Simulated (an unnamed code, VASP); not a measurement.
## ZrB in VASP and in the unnamed code

The input INCAR:

```
SYSTEM = ZrB
PREC = Accurate
ENCUT = 520
EDIFF = 1E-6
ISMEAR = 0
SIGMA = 0.1
LREAL = .FALSE.
LASPH = .TRUE.
NELM = 100
ALGO = Normal
ISIF = 2
LWAVE = .FALSE.
LCHARG = .FALSE.
GGA = PE
NBANDS = 23
```

File KPOINTS:

```
Automatic mesh
0
G
  12 12 10
  0 0 0
```

File POSCAR:

```
ZrB
1.0
    2.4520505267      2.4520505267      0.0000000000
   -2.4520505267      2.4520505267      0.0000000000
    0.0000000000      0.0000000000      4.7079370114
Zr B
2 2
Direct
    0.0000000000      0.0000000000      0.0000000000
    0.5000000000      0.5000000000      0.5000000000
    0.5000000000      0.5000000000      0.0000000000
    0.0000000000      0.0000000000      0.5000000000
```

Input for the unnamed code:

```yaml
crystal:
  lattice:
    - [2.4520505267, 2.4520505267, 0.0]
    - [-2.4520505267, 2.4520505267, 0.0]
    - [0.0, 0.0, 4.7079370114]
  atoms:
    - { symbol: Zr, position: [0.0, 0.0, 0.0] }
    - { symbol: Zr, position: [0.5, 0.5, 0.5] }
    - { symbol: B, position: [0.5, 0.5, 0.0] }
    - { symbol: B, position: [0.0, 0.0, 0.5] }
basis:
  ecutwfc: 420
kpoints:
  mp_grid: { grid: [12, 12, 10] }
hamiltonian:
  xc: pbe
scf:
  occupations: { method: gaussian, width: 0.1 }
output:
  forces: true
  stress: true
  eigenvalues: true
```

Change from the starting cell: strain along c alone, the other axes held, atoms relaxed: -4.0 %.

Alike in both runs: task single point; functional PBE; k mesh 12 × 12 × 10; occupations gaussian, width 0.1 eV; no spin polarisation.

|  | VASP | unnamed code |
| --- | --- | --- |
| version | VASP 6.6.1 | unnamed code |
| potentials or method | VASP PAW PBE potentials, release 64 (Zr_sv, B), cutoff 520 eV | scalar-relativistic, plane waves, PAW |
| valence electrons in the cell | 30 | 30 |

|  | VASP | unnamed code | unnamed code less VASP |
| --- | --- | --- | --- |
| gap on the k mesh at the Fermi level (eV) | none | none | - |
| pressure (GPa) | 7.7 | 7.6 | -0.12 |
| traceless stress, the component that is largest in VASP (GPa) | 9.84 | 9.82 | -0.018 |

A gap of «none» marks a metal or a gap that the smearing closes. The functional is the same, so the differences come from potentials, cutoffs and numerics.
